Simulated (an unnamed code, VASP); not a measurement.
## One calculation of H4C, two programs

```
H C
1.0
    15.00000    0.00000    0.00000
     0.00000   15.50000    0.00000
     0.00000    0.00000   16.00000
H C
4 1
Cartesian
  7.5034 7.7644 6.9021
  6.4641 7.7363 8.3625
  8.0243 6.8539 8.3561
  8.0082 8.6455 8.3795
  7.5000 7.7498 7.9997
```

Alike in both runs: functional PBEsol; k mesh 1 × 1 × 1; occupations gaussian, width 0.005 eV; no spin polarisation.

The unnamed code relaxed the structure, and its values are those at the end. VASP's run is a single point on that final structure, the one shown.

|  | VASP | unnamed code |
| --- | --- | --- |
| version | VASP 6.6.1 | unnamed code |
| potentials or method | VASP PAW PBE potentials, release 64 (H, C) | scalar-relativistic, plane waves, PAW |
| plane-wave cutoff (eV) | 520 | 420 |
| valence electrons in the cell | 8 | 8 |

The unnamed code gave:

| Item | Value |
| --- | --- |
| gap on the k mesh at the Fermi level (eV) | 8.93 |
| rms of the force components (eV/Å) | 0.003 |

Q: Which values does VASP return?

A: gap on the k mesh at the Fermi level (eV): 8.94; rms of the force components (eV/Å): 0.016.

VASP's potentials were made for PBE, not for PBEsol. With one functional, cell and mesh, what is left measures potentials, basis and numerics.
